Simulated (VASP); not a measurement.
Hf7O16 (a cell with a defect), 23 atoms in the cell. The cell holds a defect, 23 atoms: a = 7.192 Å, b = 7.352 Å, c = 7.330 Å, α = 58.66°, β = 60.82°, γ = 60.52°. 

- Program: VASP 6.6.1
- Task: single point
- Functional: PBE
- Potentials or basis: VASP PAW PBE potentials, release 64 (Hf_pv, O)
- Cutoff: 520 eV
- k mesh: 1 × 1 × 1
- Occupations: fermi-dirac, width 0.01 eV
- Spin: collinear spin
- Starting moments: [0.0, 0.0, 0.0, 0.0, 0.0, 0.0, 0.0, 0.03, 0.02, 0.26, 0.02, 0.01, 0.0, 0.01, 0.25, 0.04, 0.0, 0.01, 0.0, 0.01, 0.0, 0.38, 0.01] μB
- Fixed moment: 1 μB
- Dipole correction: no
- Charge: -3
- Further INCAR settings: ALGO = Normal; EDIFF = 1e-06; NBANDS = 104; NELECT = 169.0

Potentials or basis: VASP PAW PBE potentials, release 64 (Hf_pv, O).

The run is started by

```sh
$ cat potpaw_PBE.64/Hf_pv/POTCAR potpaw_PBE.64/O/POTCAR > POTCAR
$ mpirun -np 1 vasp_gam > vasp.out
```

Hardware: 1 thread of Intel Xeon 8481C, with other jobs on the host.

Q: Estimate the wall time of this run.

A: Wall time 3 min on 1 thread of Intel Xeon 8481C (shared host), peak memory 0.51 GiB. Counts: scf iterations 20, k points 1.
